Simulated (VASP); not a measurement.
**W3Br: single point with PBE**

Crystal: W3Br.

```
W Br
1.0
     2.82013    0.00000    0.00000
    -1.41006    2.44230    0.00000
     0.00000    0.00000   10.69198
W Br
3 1
Direct
  0.00000 0.00000 0.00000
  0.00000 0.00000 0.24344
  0.00000 0.00000 0.75656
  0.00000 0.00000 0.50000
```

The cell was generated, and may not be a known phase.

```yaml
Program: VASP 6.6.1
Task: single point
Functional: PBE
Potentials_or_basis: VASP PAW PBE potentials, release 64 (W_sv, Br)
Cutoff: 500 eV
k_mesh: 6 × 6 × 3
Occupations: gaussian, width 0.2 eV
Spin: no spin polarisation
```

The pressure is 0.4 GPa and the largest force is 0.056 eV/Å. The band gap on the k mesh is zero (an odd number of electrons rules out a gap without spin polarisation).

Forces in eV/Å, atoms in the order of the input:
```
W    0.000  0.000  0.000
W    0.000  0.000  0.056
W    0.000  0.000 -0.056
Br   0.000  0.000  0.000
```

Stress tensor (GPa, compression positive):
```
0.58 0.00 0.00
0.00 0.58 0.00
0.00 0.00 0.13
```

Levels at points of the mesh, in eV from the Fermi level:
```
           k point  band 20  band 21  band 22  band 23  band 24  band 25  band 26  band 27  band 28  band 29
(0.00, 0.00, 0.00)    -0.62    -0.62    -0.15    -0.15     0.09     0.09     1.05     1.29     1.29     1.35
(0.50, 0.00, 0.00)    -2.94    -2.77    -1.04    -1.01     0.04     1.43     1.50     1.74     3.14     3.41
```

It took 35 s on 1 thread of AMD EPYC (Zen 3), on a shared host, peak memory 0.18 GiB.

Caveat: the k points lie up to 0.43 Å⁻¹ apart, too coarse for converged energies and pressures of a metal; spin-orbit coupling is left out, which moves the levels of the heavy elements.
